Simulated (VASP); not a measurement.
# Nb2SnAs4 (P-42m) in VASP: notebook, part 2 of 2

VASP 6.6.1. The steps go on from the part before.

### 4 Single point, r2SCAN+rVV10

This run uses another cell than the first one, of 25.54 Å³/atom.

Contents of POSCAR:

```
Nb2SnAs4
1.0
    5.7255354602      0.0000000000      0.0000000000
    0.0000000000      5.7255354602      0.0000000000
    0.0000000000      0.0000000000      5.4535858511
Nb Sn As
2 1 4
Direct
    0.0000000000      0.5000000000      0.0000000000
    0.5000000000      0.0000000000      0.0000000000
    0.0000000000      0.0000000000      0.0000000000
    0.2794004830      0.7205995170      0.2788526383
    0.7205995170      0.7205995170      0.7211473617
    0.2794004830      0.2794004830      0.7211473617
    0.7205995170      0.2794004830      0.2788526383
```

Contents of INCAR.step1:

```
  ALGO = Normal
  EDIFF = 1E-4
  ENCUT = 520
  GGA = PE
  ISMEAR = -1
  LASPH = True
  LCHARG = False
  LREAL = False
  LWAVE = True
  NBANDS = 39
  NELM = 60
  PREC = Accurate
  SIGMA = 0.03
```

Contents of INCAR.step2:

```
  ALGO = Normal
  BPARAM = 11.95
  CPARAM = 0.0093
  EDIFF = 1E-7
  ENCUT = 520
  ISIF = 2
  ISMEAR = -1
  ISTART = 1
  IVDW_NL = 2
  LASPH = True
  LCHARG = True
  LELF = True
  LMIXTAU = True
  LREAL = False
  LUSE_VDW = True
  LVHAR = True
  LWAVE = False
  METAGGA = R2SCAN
  NBANDS = 39
  NELM = 60
  PREC = Accurate
  SIGMA = 0.03
```

Contents of KPOINTS:

```
k-points
0
Gamma
  6 6 6
```

Potentials or basis: VASP PAW PBE potentials, release 64 (Nb_sv, Sn_d, As).

Command:

```sh
> cat potpaw_PBE.64/Nb_sv/POTCAR potpaw_PBE.64/Sn_d/POTCAR potpaw_PBE.64/As/POTCAR > POTCAR
> cp INCAR.step1 INCAR
> mpirun -np 1 vasp_std > vasp.out
> cp INCAR.step2 INCAR
> mpirun -np 1 vasp_std > vasp.out
```

OUTCAR:

```text
BPARAM = 11.95
   EDIFF = 1E-7
   ENCUT = 520
   ISIF = 2
   ISMEAR = -1
   ISTART = 1
   IVDW_NL = 2
   LASPH = True
   LREAL = False
   METAGGA = R2SCAN
   NELM = 60
   PREC = Accurate

 ion  position               nearest neighbor table
   1  0.000  0.500  0.000-   4 2.54   5 2.54   6 2.54   7 2.54   3 2.86   3 2.86
   2  0.500  0.000  0.000-   4 2.54   5 2.54   6 2.54   7 2.54   3 2.86   3 2.86
   3  0.000  0.000  0.000-   4 2.73   5 2.73   6 2.73   7 2.73   1 2.86   2 2.86   1 2.86   2 2.86

   4  0.279  0.721  0.279-   1 2.54   2 2.54   3 2.73
   5  0.721  0.721  0.721-   1 2.54   2 2.54   3 2.73
   6  0.279  0.279  0.721-   1 2.54   2 2.54   3 2.73
   7  0.721  0.279  0.279-   1 2.54   2 2.54   3 2.73

  LATTYP: Found a simple tetragonal cell.
 ALAT       =     5.7255354602
 C/A-ratio  =     0.9525023273

  Lattice vectors:

 A1 = (   5.7255354602,   0.0000000000,   0.0000000000)
 A2 = (   0.0000000000,   5.7255354602,   0.0000000000)
 A3 = (   0.0000000000,   0.0000000000,   5.4535858511)

[... 189 lines left out ...]
 cond. band min:       5.0907871709   @ k =   0.3333   0.3333   0.5000
 fundamental gap:      0.0304451818
 Fermi energy:         5.0874038565

 k-point     1 :       0.0000    0.0000    0.0000
  band No.  band energies     occupation
      1     -52.1322      2.00000
      2     -52.1287      2.00000
      3     -27.6160      2.00000
      4     -27.6160      2.00000
      5     -27.5415      2.00000
      6     -27.5283      2.00000
[... 997 lines left out ...]
     38       8.0096      0.00000
     39       8.2346      0.00000

 [... further k-points ...]

------------------------ aborting loop because EDIFF is reached ----------------------------------------

  FORCE on cell =-STRESS in cart. coord.  units (eV):
  Direction    XX          YY          ZZ          XY          YZ          ZX
  --------------------------------------------------------------------------------------
  -------------------------------------------------------------------------------------
  Total       -0.0518332     -0.0518332      0.4675685      0.0000000      0.0000000      0.0000000
  in kB       -0.4645199     -0.4645199      4.1902647      0.0000000      0.0000000      0.0000000
  external PRESSURE =       1.0870750 kB  Pullay stress =       0.0000000 kB

 VOLUME and BASIS-vectors are now :
 -----------------------------------------------------------------------------
  energy-cutoff  :      520.00
  volume of cell :      178.78
      direct lattice vectors                 reciprocal lattice vectors
     5.725535460  0.000000000  0.000000000     0.174656153  0.000000000  0.000000000
     0.000000000  5.725535460  0.000000000     0.000000000  0.174656153  0.000000000
     0.000000000  0.000000000  5.453585851     0.000000000  0.000000000  0.183365592

 POSITION                                       TOTAL-FORCE (eV/Angst)
 -----------------------------------------------------------------------------------
      0.00000      2.86277      0.00000         0.000000      0.000000      0.000000
      2.86277      0.00000      0.00000        -0.000000      0.000000      0.000000
      0.00000      0.00000      0.00000         0.000000      0.000000      0.000000
      1.59972      4.12582      1.52075         0.012586     -0.012586     -0.043832
      4.12582      4.12582      3.93284        -0.012586     -0.012586      0.043832
      1.59972      1.59972      3.93284         0.012586      0.012586      0.043832
      4.12582      1.59972      1.52075        -0.012586      0.012586     -0.043832
 -----------------------------------------------------------------------------------
    total drift:                                0.000000      0.000000      0.000000

  FREE ENERGIE OF THE ION-ELECTRON SYSTEM (eV)
  ---------------------------------------------------
  free  energy   TOTEN  =      -130.9459347895 eV

  energy  without entropy=     -130.9399144468  energy(sigma->0) =     -130.94292462
```

OUTCAR.step1:

```text
EDIFF = 1E-4
   ENCUT = 520
   GGA = PE
   ISMEAR = -1
   LASPH = True
   LREAL = False
[... 1249 lines left out ...]
      4.12582      4.12582      3.93284        -0.154813     -0.154813     -0.205661
      1.59972      1.59972      3.93284         0.154813      0.154813     -0.205661
      4.12582      1.59972      1.52075        -0.154813      0.154813      0.205661
 -----------------------------------------------------------------------------------
    total drift:                                0.000000      0.000000      0.000000

  FREE ENERGIE OF THE ION-ELECTRON SYSTEM (eV)
  ---------------------------------------------------
  free  energy   TOTEN  =       -41.6152378246 eV

  energy  without entropy=      -41.6077380180  energy(sigma->0) =      -41.61148792
```

OSZICAR.step1:

```text
N       E                     dE             d eps       ncg     rms          rms(c)
DAV:   1     0.644991726278E+03    0.64499E+03   -0.28062E+04  3164   0.159E+03
DAV:   2     0.481815614071E+02   -0.59681E+03   -0.57859E+03  3280   0.528E+02
DAV:   3    -0.357372314521E+02   -0.83919E+02   -0.79582E+02  4705   0.170E+02
DAV:   4    -0.432998969871E+02   -0.75627E+01   -0.74083E+01  5427   0.446E+01
DAV:   5    -0.437212912536E+02   -0.42139E+00   -0.41869E+00  5162   0.851E+00    0.113E+01
DAV:   6    -0.423127617295E+02    0.14085E+01   -0.14427E+01  4608   0.171E+01    0.535E+00
DAV:   7    -0.416902263031E+02    0.62254E+00   -0.41671E+00  5077   0.930E+00    0.350E+00
DAV:   8    -0.416090896474E+02    0.81137E-01   -0.41979E-01  4321   0.388E+00    0.795E-01
DAV:   9    -0.416153952774E+02   -0.63056E-02   -0.67186E-02  5170   0.127E+00    0.501E-01
DAV:  10    -0.416152829485E+02    0.11233E-03   -0.91868E-03  4824   0.574E-01    0.769E-02
DAV:  11    -0.416152378246E+02    0.45124E-04   -0.60008E-04  3755   0.186E-01
   1 F= -.41615238E+02 E0= -.41611488E+02  d E =-.749981E-02
```

It took 12 min on 1 thread of Intel Xeon 6975P-C (Granite Rapids), shared host; peak memory 0.84 GiB.

What came out:

* Free energy: -130.9459 eV
* Pressure: 0.1 GPa
* Largest force: 0.047 eV/Å
* Band gap on the k mesh: zero (bands 30 and 31 overlap by 0.93 eV)

Forces on the atoms (eV/Å):
```
Nb   0.000  0.000  0.000
Nb   0.000  0.000  0.000
Sn   0.000  0.000  0.000
As   0.013 -0.013 -0.044
As  -0.013 -0.013  0.044
As   0.013  0.013  0.044
As  -0.013  0.013 -0.044
```

Caveat: the PAW data sets were made with another functional, which shifts forces and pressure a little; spin-orbit coupling is left out, which moves the levels of the heavy elements.

### 5 The runs side by side

```csv
task,level,cell,k mesh,cutoff (eV),gap on the mesh (eV),pressure (GPa),largest force (eV/Å)
single point,PBEsol,"a = 5.616, b = 5.616, c = 5.221 Å, 7 atoms, atomic positions A",4 × 4 × 4,520,none,0.0,0.01
relaxation of cell and atoms,PBEsol,"relaxed from a = 5.433, b = 5.433, c = 5.503 Å, 7 atoms, atomic positions B",4 × 4 × 4,600,none,0.0,0.01
single point,r2SCAN+rVV10,"a = 5.726, b = 5.726, c = 5.454 Å, 7 atoms, atomic positions C",6 × 6 × 6,520,none,0.1,0.05
```

Alike in all rows: potentials or basis VASP PAW PBE potentials, release 64 (Nb_sv, Sn_d, As); no spin polarisation; smearing fermi-dirac 0.03 eV.

Caveats: the PAW data sets were made with another functional, which shifts forces and pressure a little; spin-orbit coupling is left out, which moves the levels of the heavy elements.

Absolute energies hang on the potentials; compare differences alone.

The gap in the log of VASP goes by the Fermi energy; the results here count the filled bands.